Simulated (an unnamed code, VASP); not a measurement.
## Mn3SnN in VASP and in the unnamed code

File INCAR:

```
SYSTEM = Mn3SnN
PREC = Accurate ; ENCUT = 600
EDIFF = 1E-6 ; ISMEAR = -1
SIGMA = 0.1 ; LREAL = .False.
LASPH = .True. ; NELM = 200
ALGO = Normal ; ISIF = 2
LWAVE = .False. ; LCHARG = .False.
ISPIN = 2 ; MAGMOM = 4 4 4 0 0
LORBIT = 11 ; LMAXMIX = 4
NBANDS = 41 ; GGA_COMPAT = .False.
```

KPOINTS

```
regular mesh
0
Gamma
  6 6 6
  0 0 0
```

Contents of POSCAR:

```
Mn3SnN
1.0
    3.8789410000      0.0000000000      0.0000000000
    0.0000000000      3.8789410000      0.0000000000
    0.0000000000      0.0000000000      3.8789410000
Mn Sn N
3 1 1
Direct
    0.0000000000      0.5000000000      0.5000000000
    0.5000000000      0.0000000000      0.5000000000
    0.5000000000      0.5000000000      0.0000000000
    0.0000000000      0.0000000000      0.0000000000
    0.5000000000      0.5000000000      0.5000000000
```

Input for the unnamed code:

```yaml
crystal:
  lattice:
    bravais: cubic
    a: 3.878941
  space_group: 221
  atoms:
    - { symbol: Mn, position: [0.0, 0.5, 0.5] }
    - { symbol: Sn, position: [0.0, 0.0, 0.0] }
    - { symbol: "N", position: [0.5, 0.5, 0.5] }
kpoints:
  mp_grid:
    grid: [6, 6, 6]
hamiltonian:
  xc: lda
  pseudopotentials:
    kind: paw
magnetization:
  spin_polarized: true
  per_species:
    Mn: 4.0
scf:
  occupations:
    method: fermi_dirac
    width: 0.1
output:
  forces: true
  stress: true
  eigenvalues: true
```

Alike in both runs: task single point; functional LDA; k mesh 6 × 6 × 6; occupations fermi-dirac, width 0.1 eV; collinear spin.

|  | VASP | unnamed code |
| --- | --- | --- |
| version | VASP 6.6.1 | unnamed code |
| potentials or method | VASP PAW LDA potentials, release 64 (Mn_pv, Sn_d, N), cutoff 600 eV | plane waves, PAW |
| valence electrons in the cell | 58 | 64 |

```tsv
	VASP	unnamed code	unnamed code less VASP
gap on the k mesh at the Fermi level (eV)	none	none	-
pressure (GPa)	-16.8	-17.1	-0.37
net moment per atom (μB)	0.45	0.49	+0.039
size of the moment on the site where the two differ most (μB)	0.78	0.75	-0.028
```

LDA's correlation is that of Perdew and Zunger in VASP and of Perdew and Wang (1992) in the unnamed code. Site moments also hang on the region over which each program counts them. A gap of «none» marks a metal or a gap that the smearing closes. VASP's potentials hold 58 valence electrons a cell and the unnamed code's 64, so a difference there can come from the potentials and not from the codes.
